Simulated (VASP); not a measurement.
A run of VASP 6.6.1 is set up as follows.

Contents of INCAR:

```
PREC = Accurate ; ENCUT = 400
EDIFF = 1E-6 ; ISMEAR = 0
SIGMA = 0.05 ; LREAL = F
LASPH = T ; NELM = 120
ALGO = Normal ; ISIF = 2
LWAVE = F ; LCHARG = F
LDIPOL = T ; IDIPOL = 3
DIPOL = 0.5 0.5 0.391 ; GGA = PE
IVDW = 12 ; NBANDS = 16
GGA_COMPAT = F ; NELMDL = -8
```

File KPOINTS:

```
Automatic mesh
0
Gamma
  9 9 1
```

Contents of POSCAR:

```
AlAs
1.0
    4.0381638196      0.0000000000      0.0000000000
   -2.0190819098      3.4971524524      0.0000000000
    0.0000000000      0.0000000000     18.4172774201
Al As
2 2
Direct
    0.3333333333      0.6666666667      0.2692384220
    1.1111111111     -0.1111111111      0.5368479387
    0.6666666667      0.3333333333      0.2443357885
    0.7777777778      0.2222222222      0.5119453052
```

Potentials or basis: VASP PAW PBE potentials, release 64 (Al, As).

Launch:

```console
$ cat potpaw_PBE.64/Al/POTCAR potpaw_PBE.64/As/POTCAR > POTCAR
$ mpirun -np 1 vasp_std > vasp.out
```

(1) Predict the dispersion energy per atom.

(2) What does it give for the band gap on the k mesh?

(3) Estimate the largest force.

## Answers

(1) -0.160 eV.

(2) 0.98 eV (least direct gap 1.31 eV).

(3) 0.068 eV/Å.

Caveat: the cell differs from its parent crystal (layers slid over each other).

Timing: the PBE+D3(BJ) single point behind this (4 atoms in its input) took 2.2 min on one MPI rank of Intel Xeon 8481C. The host was shared, so the time is rough.
